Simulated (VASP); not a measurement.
Set up this calculation in VASP 6.6.1, as the native input.

```yaml
Task: single point
Functional: PBE
Potentials_or_basis: VASP PAW PBE potentials, release 64 (Ag, Br)
Cutoff: 500 eV
k_mesh: 7 × 7 × 7
Occupations: fermi-dirac, width 0.03 eV
Spin: no spin polarisation
Dipole_correction: no
Further_INCAR_settings: ALGO = Normal; EDIFF = 1e-06; NBANDS = 16
```

The structure of AgBr lies in POSCAR:

```
AgBr
1.0
    0.0000000000      2.9437710000      2.8860500000
    2.9437710000      0.0000000000      2.8860500000
    2.9437710000      2.9437710000      0.0000000000
Ag Br
1 1
Direct
    0.5000000000      0.5000000000      0.5000000000
    0.0000000000      0.0000000000      0.0000000000
```

This cell differs from its parent crystal: equal xx and yy strain of +2 %.

These files were run (other wordings do the same):

INCAR

```
  PREC = Accurate
  ENCUT = 500
  EDIFF = 1E-6
  ISMEAR = -1
  SIGMA = 0.03
  LREAL = F
  LASPH = T
  NELM = 120
  ALGO = Normal
  ISIF = 2
  LWAVE = F
  LCHARG = F
  GGA = PE
  NBANDS = 16
  GGA_COMPAT = F
```

KPOINTS

```
Automatic mesh
0
Gamma
  7 7 7
```

Potentials or basis: VASP PAW PBE potentials, release 64 (Ag, Br).

The run is started by

```sh
$ cat potpaw_PBE.64/Ag/POTCAR potpaw_PBE.64/Br/POTCAR > POTCAR
$ mpirun -np 1 vasp_std > vasp.out
```

Results of the run:

The pressure is -0.2 GPa. The band gap on the k mesh is 0.70 eV (least direct gap 2.40 eV).

Caveat: the cell differs from its parent crystal (equal xx and yy strain of +2 %); semilocal functionals underestimate gaps, and a narrow one can read as zero.

It took 29 s on 1 thread of Intel(R) Xeon(R) Platinum 8375C CPU @ 2.90GHz (Ice Lake), with other jobs on the host, peak memory 0.18 GiB.
